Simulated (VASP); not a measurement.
# Ti4Ge (P-3m1) in VASP: single point with PBE

Aim: the single point of Ti4Ge with PBE.

Program: VASP 6.6.1. These are calculated values, not measurements. Logs are shortened: lines on timing, memory, paths and dates and some standing lists are left out, and cuts for length are marked.

## 1. The cell of the first run

The structure is trigonal, space group P-3m1 (No. 164). Conventional cell: a = 3.040 Å, b = 3.040 Å, c = 11.368 Å, α = 90.00°, β = 90.00°, γ = 120.00°. Within 3.7 Å of Ti (site symmetry 3m) lie 3 Ge at 2.78 Å and 9 Ti at 2.93 to 3.04 Å. Ti (site symmetry 3m) has 12 Ti at 2.93 to 3.04 Å within 3.9 Å. Ge (site symmetry -3m) has 6 Ti at 2.78 Å and 6 Ge at 3.04 Å within 3.7 Å.

The cell was generated, and may not be a known phase.

## 2. Single point, PBE

Contents of INCAR:

```
SYSTEM = Ti4Ge
PREC     = Accurate       ! precision mode
ENCUT    = 620            ! plane-wave cutoff, eV
EDIFF    = 1E-6           ! SCF threshold, eV
ISMEAR   = 0              ! smearing method
SIGMA    = 0.1            ! smearing width, eV
LREAL    = .FALSE.        ! projectors in reciprocal space
LASPH    = .TRUE.         ! aspherical terms in the spheres
NELM     = 300            ! most SCF steps
ALGO     = All            ! electronic algorithm
ISIF     = 2              ! what is computed and relaxed
LWAVE    = .FALSE.        ! write WAVECAR
LCHARG   = .FALSE.        ! write CHGCAR
GGA      = PE             ! functional
NBANDS   = 39             ! bands
GGA_COMPAT= .FALSE.      
ISEARCH  = 1            
KPAR     = 4
```

Contents of KPOINTS:

```
Automatic mesh
0
G
  6 6 2
  0 0 0
```

Contents of POSCAR:

```
Ti4Ge
1.0
    3.0402414100      0.0000000000      0.0000000000
   -1.5201207000      2.6329262900      0.0000000000
    0.0000000000      0.0000000000     11.3678504500
Ti Ge
4 1
Direct
    0.3333333300      0.6666666700      0.1896649800
    0.6666666700      0.3333333300      0.3965549900
    0.3333333300      0.6666666700      0.6034450100
    0.6666666700      0.3333333300      0.8103350200
    0.0000000000      0.0000000000      0.0000000000
```

Potentials or basis: VASP PAW PBE potentials, release 64 (Ti_sv, Ge_d).

Command:

```bash
> cat potpaw_PBE.64/Ti_sv/POTCAR potpaw_PBE.64/Ge_d/POTCAR > POTCAR
> mpirun -np 4 vasp_std > vasp.out
```

OUTCAR:

```text
SYSTEM = Ti4Ge
   PREC = Accurate
   ENCUT = 620
   EDIFF = 1E-6
   ISMEAR = 0
   LREAL = .FALSE.
   LASPH = .TRUE.
   NELM = 300
   ISIF = 2
   GGA = PE

 ion  position               nearest neighbor table
   1  0.333  0.667  0.190-   5 2.78   5 2.78   5 2.78
   2  0.667  0.333  0.397-
   3  0.333  0.667  0.603-
   4  0.667  0.333  0.810-   5 2.78   5 2.78   5 2.78
   5  0.000  0.000  0.000-   1 2.78   4 2.78   1 2.78   4 2.78   4 2.78   1 2.78

  LATTYP: Found a hexagonal cell.
 ALAT       =     3.0402414100
 C/A-ratio  =     3.7391275616

  Lattice vectors:

 A1 = (   3.0402414100,   0.0000000000,   0.0000000000)
 A2 = (  -1.5201207000,   2.6329262900,   0.0000000000)
 A3 = (   0.0000000000,   0.0000000000,  11.3678504500)

Analysis of symmetry for initial positions (statically):
=====================================================================
 Subroutine PRICEL returns:
 Original cell was already a primitive cell.

 Routine SETGRP: Setting up the symmetry group for a
 hexagonal supercell.

 Subroutine GETGRP returns: Found 12 space group operations
 (whereof 12 operations were pure point group operations)
 out of a pool of 24 trial point group operations.

The static configuration has the point symmetry D_3d.

Analysis of symmetry for dynamics (positions and initial velocities):
=====================================================================
 Subroutine PRICEL returns:
 Original cell was already a primitive cell.

 Routine SETGRP: Setting up the symmetry group for a
 hexagonal supercell.

 Subroutine GETGRP returns: Found 12 space group operations
 (whereof 12 operations were pure point group operations)
 out of a pool of 24 trial point group operations.

The dynamic configuration has the point symmetry D_3d.

 Subroutine INISYM returns: Found 12 space group operations
 (whereof 12 operations are pure point group operations),
 and found     1 'primitive' translations

----------------------------------------------------------------------------------------

                                     Primitive cell

  volume of cell :      90.9966

  direct lattice vectors                    reciprocal lattice vectors
     3.040241410  0.000000000  0.000000000     0.328921248  0.189902771  0.000000000
    -1.520120700  2.632926290  0.000000000     0.000000000  0.379805543  0.000000000
     0.000000000  0.000000000 11.367850450     0.000000000  0.000000000  0.087967378

  length of vectors
     3.040241410  3.040241403 11.367850450     0.379805542  0.379805543  0.087967378

  position of ions in fractional coordinates (direct lattice)
     0.333333330  0.666666670  0.189664980
     0.666666670  0.333333330  0.396554990
     0.333333330  0.666666670  0.603445010
     0.666666670  0.333333330  0.810335020
     0.000000000  0.000000000  0.000000000

  ion indices of the primitive-cell ions
   primitive index   ion index
                 1           1
                 2           2
                 3           3
                 4           4
                 5           5

----------------------------------------------------------------------------------------

 KPOINTS: Automatic mesh

Automatic generation of k-mesh.
 Grid dimensions read from file:
 generate k-points for:    6    6    2

 Generating k-lattice:

  Cartesian coordinates                     Fractional coordinates (reciprocal lattice)
     0.054820208  0.031650462  0.000000000     0.166666667  0.000000000  0.000000000
     0.000000000  0.063300924  0.000000000     0.000000000  0.166666667  0.000000000
     0.000000000  0.000000000  0.043983689     0.000000000  0.000000000  0.500000000

  Length of vectors
     0.063300924  0.063300924  0.043983689

  Shift w.r.t. Gamma in fractional coordinates (k-lattice)
     0.000000000  0.000000000  0.000000000

 Subroutine IBZKPT returns following result:
 ===========================================

 Found     14 irreducible k-points:

 Following reciprocal coordinates:
            Coordinates               Weight
  0.000000  0.000000  0.000000      1.000000
  0.166667  0.000000  0.000000      6.000000
  0.333333 -0.000000  0.000000      6.000000
  0.500000 -0.000000  0.000000      3.000000
  0.166667  0.166667  0.000000      6.000000
  0.333333  0.166667  0.000000     12.000000
  0.333333  0.333333  0.000000      2.000000
  0.000000  0.000000  0.500000      1.000000
  0.166667  0.000000  0.500000      6.000000
  0.333333 -0.000000  0.500000      6.000000
  0.500000 -0.000000  0.500000      3.000000
  0.166667  0.166667  0.500000      6.000000
  0.333333  0.166667  0.500000     12.000000
  0.333333  0.333333  0.500000      2.000000
   k-points           NKPTS =     14   k-points in BZ     NKDIM =     14   number of bands    NBANDS=     39
   number of dos      NEDOS =    301   number of ions     NIONS =      5
   total plane-waves  NPLWV =  75264
   dimension x,y,z NGX =    28 NGY =   28 NGZ =   96
   dimension x,y,z NGXF=    56 NGYF=   56 NGZF=  192
   ions per type =               4   1
   NGX,Y,Z   is equivalent  to a cutoff of  15.31, 15.31, 14.04 a.u.
   NGXF,Y,Z  is equivalent  to a cutoff of  30.62, 30.62, 28.08 a.u.
 SYSTEM =  Ti4Ge
   PREC   = accura    normal or accurate (medium, high low for compatibility)
   ISTART =      0    job   : 0-new  1-cont  2-samecut
   ICHARG =      2    charge: 1-file 2-atom 10-const
   ISPIN  =      1    spin polarized calculation?
   LNONCOLLINEAR =      F non collinear calculations
   LSORBIT =      F    spin-orbit coupling
   LASPH  =      T    aspherical Exc in radial PAW
   ENCUT  =  620.0 eV  45.57 Ry    6.75 a.u.   6.17  6.17 23.08*2*pi/ulx,y,z
   NELM   =    300;   NELMIN=  2; NELMDL= -5     # of ELM steps
   EDIFF  = 0.1E-05   stopping-criterion for ELM
   LREAL  =      F    real-space projection
   EDIFFG = 0.1E-04   stopping-criterion for IOM
   NSW    =      0    number of steps for IOM
   IBRION =     -1    ionic relax: 0-MD 1-quasi-New 2-CG
   NFREE  =      0    steps in history (QN), initial steepest desc. (CG)
   ISIF   =      2    stress and relaxation
   ISYM   =      2    0-nonsym 1-usesym 2-fastsym
   POTIM  = 0.5000    time-step for ionic-motion
   TEBEG  =    0.0;   TEEND  =   0.0 temperature during run
   PSTRESS=    0.0 pullay stress
   NELECT =      62.0000    total number of electrons
   NUPDOWN=      -1.0000    fix difference up-down
   EMIN   =  10.00;   EMAX   =-10.00  energy-range for DOS
   EFERMI =   0.00;   METHOD = LEGACY
   ISMEAR =     0;   SIGMA  =   0.10  broadening in eV -4-tet -1-fermi 0-gaus
   EFERMI_NEDOS =   21; number of points for ismear=-14 and -15
   IALGO  =     58    algorithm
   IMIX   =      4    mixing-type and parameters
     AMIX     =   0.40;   BMIX     =  1.00
     AMIX_MAG =   1.60;   BMIX_MAG =  1.00
  volume/ion in A,a.u.               =      18.20       122.82
  Fermi-wavevector in a.u.,A,eV,Ry     =   1.440557  2.722257 28.234859  2.075204
  Thomas-Fermi vector in A             =   2.559287
   LORBIT       =      0    0 simple, 1 ext, 2 COOP (PROOUT), +10 PAW based schemes
   GGA     = PE    functional components
   LHFCALC =     F    Hartree Fock is set to
   AEXX    =    0.0000 exact exchange contribution
   IVDW    =     0    specifies the selected vdW correction
   LEPSILON=     F    determine dielectric tensor
   LRPA    =     F    only Hartree local field effects (RPA)
 non-spin polarized calculation
 Gauss-broadening in eV      SIGMA  =   0.10
  energy-cutoff  :      620.00
  volume of cell :       91.00
 maximum number of plane-waves:      3227
 NGX is ok and might be reduce to    28

 number of electron      61.9999996 magnetization

 Free energy of the ion-electron system (eV)
  ---------------------------------------------------
  ext. energy  EPLUGINS =         0.00000000
  ---------------------------------------------------
  free energy    TOTEN  =       -36.36239259 eV

  energy without entropy =      -36.33771024  energy(sigma->0) =      -36.35005142

 E-fermi :   7.6648     XC(G=0): -11.3161

 val. band max:        7.6280926349   @ k =   0.3333   0.3333   0.5000
 cond. band min:       7.6888432653   @ k =   0.3333   0.3333   0.0000
 fundamental gap:      0.0607506304
 Fermi energy:         7.6648277907

 k-point     1 :       0.0000    0.0000    0.0000
  band No.  band energies     occupation
      1     -49.3238      2.00000
      2     -49.3035      2.00000
      3     -49.2697      2.00000
      4     -49.2362      2.00000
      5     -25.7913      2.00000
      6     -25.6776      2.00000
[... 31 lines left out ...]
     38       8.6662      0.00000
     39       9.3026      0.00000

 k-point     2 :       0.1667    0.0000    0.0000
  band No.  band energies     occupation
      1     -49.3072      2.00000
      2     -49.2900      2.00000
      3     -49.2599      2.00000
      4     -49.2297      2.00000
      5     -25.7554      2.00000
      6     -25.6687      2.00000
[... 31 lines left out ...]
     38       8.9012      0.00000
     39       9.0036      0.00000

 k-point     3 :       0.3333   -0.0000    0.0000
  band No.  band energies     occupation
      1     -49.2714      2.00000
      2     -49.2620      2.00000
      3     -49.2410      2.00000
      4     -49.2195      2.00000
      5     -25.6943      2.00000
      6     -25.6894      2.00000
[... 31 lines left out ...]
     38       9.1122      0.00000
     39      10.0913      0.00000

 k-point     4 :       0.5000   -0.0000    0.0000
  band No.  band energies     occupation
      1     -49.2503      2.00000
      2     -49.2468      2.00000
      3     -49.2322      2.00000
      4     -49.2181      2.00000
      5     -25.7377      2.00000
      6     -25.7331      2.00000
[... 31 lines left out ...]
     38       9.2830      0.00000
     39      10.5116      0.00000
[... 334 lines left out ...]
     38       9.2499      0.00000
     39       9.4819      0.00000

 k-point    13 :       0.3333    0.1667    0.5000
  band No.  band energies     occupation
      1     -49.2504      2.00000
      2     -49.2469      2.00000
      3     -49.2321      2.00000
      4     -49.2180      2.00000
      5     -25.7029      2.00000
      6     -25.6931      2.00000
[... 31 lines left out ...]
     38       9.4742      0.00000
     39       9.5589      0.00000

 k-point    14 :       0.3333    0.3333    0.5000
  band No.  band energies     occupation
      1     -49.2381      2.00000
      2     -49.2381      2.00000
      3     -49.2239      2.00000
      4     -49.2239      2.00000
      5     -25.6676      2.00000
      6     -25.6676      2.00000
[... 31 lines left out ...]
     38       9.2292      0.00000
     39       9.3634      0.00000

------------------------ aborting loop because EDIFF is reached ----------------------------------------

  FORCE on cell =-STRESS in cart. coord.  units (eV):
  Direction    XX          YY          ZZ          XY          YZ          ZX
  --------------------------------------------------------------------------------------
  -------------------------------------------------------------------------------------
  Total       -3.5372896     -3.5372896     -3.0448918     -0.0000000      0.0000000     -0.0000000
  in kB      -62.2810719    -62.2810717    -53.6114211     -0.0000001      0.0000000     -0.0000000
  external PRESSURE =     -59.3911882 kB  Pullay stress =       0.0000000 kB

 VOLUME and BASIS-vectors are now :
 -----------------------------------------------------------------------------
  energy-cutoff  :      620.00
  volume of cell :       91.00
      direct lattice vectors                 reciprocal lattice vectors
     3.040241410  0.000000000  0.000000000     0.328921248  0.189902771  0.000000000
    -1.520120700  2.632926290  0.000000000     0.000000000  0.379805543  0.000000000
     0.000000000  0.000000000 11.367850450     0.000000000  0.000000000  0.087967378

 POSITION                                       TOTAL-FORCE (eV/Angst)
 -----------------------------------------------------------------------------------
     -0.00000      1.75528      2.15608         0.000000      0.000000      0.399522
      1.52012      0.87764      4.50798        -0.000000     -0.000000     -0.350046
     -0.00000      1.75528      6.85987         0.000000      0.000000      0.350046
      1.52012      0.87764      9.21177        -0.000000      0.000000     -0.399522
      0.00000      0.00000      0.00000        -0.000000      0.000000      0.000000
 -----------------------------------------------------------------------------------
    total drift:                                0.000000      0.000000      0.000000

  FREE ENERGIE OF THE ION-ELECTRON SYSTEM (eV)
  ---------------------------------------------------
  free  energy   TOTEN  =       -36.3623925933 eV

  energy  without entropy=      -36.3377139409  energy(sigma->0) =      -36.35005327
```

Run time: 2.2 min. Hardware: 4 MPI ranks of Intel Xeon Platinum 8259CL at 2.50GHz (Skylake/Cascade Lake), shared host; peak memory 0.32 GiB.

What came out:

- Free energy: -36.3624 eV
- Pressure: -5.9 GPa
- Largest force: 0.400 eV/Å
- Band gap on the k mesh: zero (bands 31 and 32 overlap by 1.28 eV)

Forces on the atoms (eV/Å):
```
Ti   0.000  0.000  0.400
Ti   0.000  0.000 -0.350
Ti   0.000  0.000  0.350
Ti   0.000  0.000 -0.400
Ge   0.000  0.000  0.000
```

Levels at points of the mesh, in eV from the Fermi level:
| k point | band 27 | band 28 | band 29 | band 30 | band 31 | band 32 | band 33 | band 34 | band 35 | band 36 |
| --- | --- | --- | --- | --- | --- | --- | --- | --- | --- | --- |
| (0.00, 0.00, 0.00) | -1.06 | 0.33 | 0.36 | 0.62 | 0.62 | 0.61 | 0.61 | 0.71 | 0.71 | 0.79 |
| (0.50, 0.00, 0.00) | -1.90 | -1.04 | -0.87 | -0.82 | -0.61 | 0.40 | 0.65 | 0.87 | 1.11 | 1.12 |
| (0.00, 0.00, 0.50) | -0.93 | 0.35 | 0.35 | 0.57 | 0.57 | 0.62 | 0.62 | 0.79 | 0.79 | 0.79 |
| (0.50, 0.00, 0.50) | -1.80 | -1.52 | -0.88 | -0.75 | -0.31 | 0.58 | 0.67 | 0.67 | 0.96 | 0.97 |

Caveat: the k points lie up to 0.40 Å⁻¹ apart, too coarse for converged energies and pressures of a metal.

The gap in the log of VASP goes by the Fermi energy; the results here count the filled bands.